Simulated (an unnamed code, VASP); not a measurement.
## Two plane-wave programs on GaN

The input POSCAR:

```
GaN
1.0
    3.4188379246      0.0000000000      0.0000000000
   -1.7094189623      2.9608004941      0.0000000000
    0.0000000000      0.0000000000      4.5014204732
Ga N
2 2
Direct
    0.3333333333      0.6666666667      0.2500000000
    0.6666666667      0.3333333333      0.7500000000
    0.6666666667      0.3333333333      0.2500000000
    0.3333333333      0.6666666667      0.7500000000
```

File INCAR.step1:

```
PREC = Accurate
ENCUT = 520
ISMEAR = 0
SIGMA = 0.01
LREAL = F
LASPH = T
NELM = 60
NBANDS = 26
GGA = PE
ALGO = Normal
EDIFF = 1E-4
LWAVE = T
LCHARG = F
```

Contents of INCAR.step2:

```
PREC = Accurate
ENCUT = 520
EDIFF = 1E-7
ISMEAR = 0
SIGMA = 0.01
LREAL = F
LASPH = T
NELM = 60
ALGO = Normal
ISIF = 2
LWAVE = F
LCHARG = F
METAGGA = R2SCAN
LMIXTAU = T
NBANDS = 26
ISTART = 1
```

Contents of KPOINTS:

```
regular mesh
0
Gamma
  12 12 6
```

Input for the unnamed code:

```yaml
crystal:
  lattice:
    - [3.4188379246, 0.0, 0.0]
    - [-1.7094189623, 2.9608004941, 0.0]
    - [0.0, 0.0, 4.5014204732]
  atoms:
    - { symbol: Ga, position: [0.3333333333, 0.6666666667, 0.25] }
    - { symbol: Ga, position: [0.6666666667, 0.3333333333, 0.75] }
    - { symbol: "N", position: [0.6666666667, 0.3333333333, 0.25] }
    - { symbol: "N", position: [0.3333333333, 0.6666666667, 0.75] }
kpoints:
  mp_grid: { grid: [12, 12, 6] }
  band_path:
    path:
      - [0.0, 0.0, 0.0]
      - [0.5, 0.0, 0.0]
      - [0.3333333333, 0.3333333333, 0.0]
      - [0.0, 0.0, 0.5]
      - [0.5, 0.0, 0.5]
      - [0.3333333333, 0.3333333333, 0.5]
    npoints: 1
hamiltonian:
  xc: r2scan
scf:
  occupations: { method: fixed }
  n_extra_bands: 5
output:
  forces: true
  stress: true
  eigenvalues: true
```

Change from the starting cell: epitaxial_xy strain +3.6%.

Alike in both runs: task single point; functional r2SCAN; k mesh 12 × 12 × 6; no spin polarisation.

```csv
,VASP,unnamed code
version,VASP 6.6.1,unnamed code
potentials or method,"VASP PAW PBE potentials, release 64 (Ga_d, N)","plane waves, PAW"
plane-wave cutoff (eV),520,500
occupations,"gaussian, width 0.01 eV",fixed
valence electrons in the cell,36,36
```

|  | VASP | unnamed code | unnamed code less VASP |
| --- | --- | --- | --- |
| gap on the k mesh at the Fermi level (eV) | 1.79 | 1.77 | -0.017 |
| pressure (GPa) | -6.6 | -7.6 | -1.04 |
| traceless stress, the component that is largest in VASP (GPa) | 7.09 | 7.59 | +0.500 |

VASP's potentials were made for PBE, not for r2SCAN.

Time and hardware:

|  | unnamed code | VASP |
| --- | --- | --- |
| wall time | 6.1 s | not given |
| run on | 4 threads | 1 core |
| processor | not recorded | Intel Xeon 6975P-C (Granite Rapids) |
| launch command | `dft run input.yaml --threads 4 --pin off --max-ram 3686MiB --backend cpu --events-out ev --progress --plain --runs-dir out` | `mpirun -np 1 vasp_std > vasp.out` |

Each time is that of a single run on a shared host, so it is rough. A time includes anything else that the run computed. The unnamed code was a development build. These times show the scale of the cost.
